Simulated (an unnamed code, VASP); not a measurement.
Two plane-wave programs on Sn3PbS4

Contents of INCAR:

```
ALGO = Normal
EDIFF = 1E-7
EDIFFG = -0.025
ENCUT = 600
GGA = PE
IBRION = 2
ISIF = 3
ISMEAR = 0
LASPH = True
LCHARG = False
LREAL = False
LWAVE = False
NELM = 100
NSW = 80
PREC = Accurate
SIGMA = 0.1
```

File KPOINTS:

```
k-points
0
Gamma
  4 2 2
```

POSCAR

```
Sn3PbS4
1.0
   -1.2219814231      0.0142938529      4.0125069496
   -6.1559437595      4.0230031547      0.0203838125
   -6.2289361857     -4.1327178541     -0.0314876434
Sn Pb S
3 1 4
Direct
    0.0618057151      0.0151129372      0.5006940804
    0.3949288499      0.9949316773      0.9981907868
    0.0499473323      0.4953709366      0.0100986636
    0.4002642097      0.5126220544      0.5064595326
    0.9268710906      0.7174507669      0.2258179516
    0.6030544684      0.7834044175      0.7816659086
    0.6112702741      0.2788724306      0.2649003169
    0.9494390600      0.2133367794      0.7232747595
```

Input for the unnamed code:

```yaml
crystal:
  lattice:
    - [-1.2219814231, 0.0142938529, 4.0125069496]
    - [-6.1559437595, 4.0230031547, 0.0203838125]
    - [-6.2289361857, -4.1327178541, -0.0314876434]
  atoms:
    - { symbol: Sn, position: [0.0618057151, 0.0151129372, 0.5006940804] }
    - { symbol: Sn, position: [0.3949288499, 0.9949316773, 0.9981907868] }
    - { symbol: Sn, position: [0.0499473323, 0.4953709366, 0.0100986636] }
    - { symbol: Pb, position: [0.4002642097, 0.5126220544, 0.5064595326] }
    - { symbol: S, position: [0.9268710906, 0.7174507669, 0.2258179516] }
    - { symbol: S, position: [0.6030544684, 0.7834044175, 0.7816659086] }
    - { symbol: S, position: [0.6112702741, 0.2788724306, 0.2649003169] }
    - { symbol: S, position: [0.94943906, 0.2133367794, 0.7232747595] }
basis:
  ecutwfc: 420
kpoints:
  mp_grid: { grid: [4, 2, 2] }
hamiltonian:
  xc: pbe
scf:
  occupations: { method: gaussian, width: 0.1 }
  lower_state_search: "off"
output:
  forces: true
  stress: true
  eigenvalues: true
relax:
  adjacent_minimum: "off"
  f_tol: 0.025
  max_steps: 60
  cell: { stress_tol: 0.25 }
```

Change from the starting cell: cell x1, atoms moved at random (sigma 0.05 Å) and cell strained at random (1.5 %), then relaxed without symmetry.

Alike in both runs: task relaxation of cell and atoms; functional PBE; k mesh 4 × 2 × 2; occupations gaussian, width 0.1 eV; no spin polarisation.

|  | VASP | unnamed code |
| --- | --- | --- |
| version | VASP 6.6.1 | unnamed code |
| potentials or method | VASP PAW PBE potentials, release 64 (Sn_d, Pb_d, S) | scalar-relativistic, plane waves, PAW |
| plane-wave cutoff (eV) | 600 | 420 |
| valence electrons in the cell | 80 | 80 |

The unnamed code gave:

* gap on the k mesh at the Fermi level, each at its own relaxed structure (eV): 0.66
* relaxed volume (Å³/atom): 26.06
* relaxed length of the cell vector where the two differ most in proportion (Å): 7.509

Question: What did VASP give for the same quantities?

Answer: gap on the k mesh at the Fermi level, each at its own relaxed structure (eV): 0.65; relaxed volume (Å³/atom): 26.07; relaxed length of the cell vector where the two differ most in proportion (Å): 7.499.

The k mesh is coarse, so the values compare programs but aren't converged. Neither program's run includes spin-orbit coupling.

Run times:

- unnamed code: 26 s of wall time on 4 threads of an Arm Neoverse N1, started by `dft run input.yaml --threads 4 --pin off --max-ram 8192MiB --backend cpu --events-out ev --progress --plain --runs-dir out`.

Each run was timed once on a shared host, so it is rough. The unnamed code's time covers its whole relaxation, of 6 steps. The unnamed code was a development build.
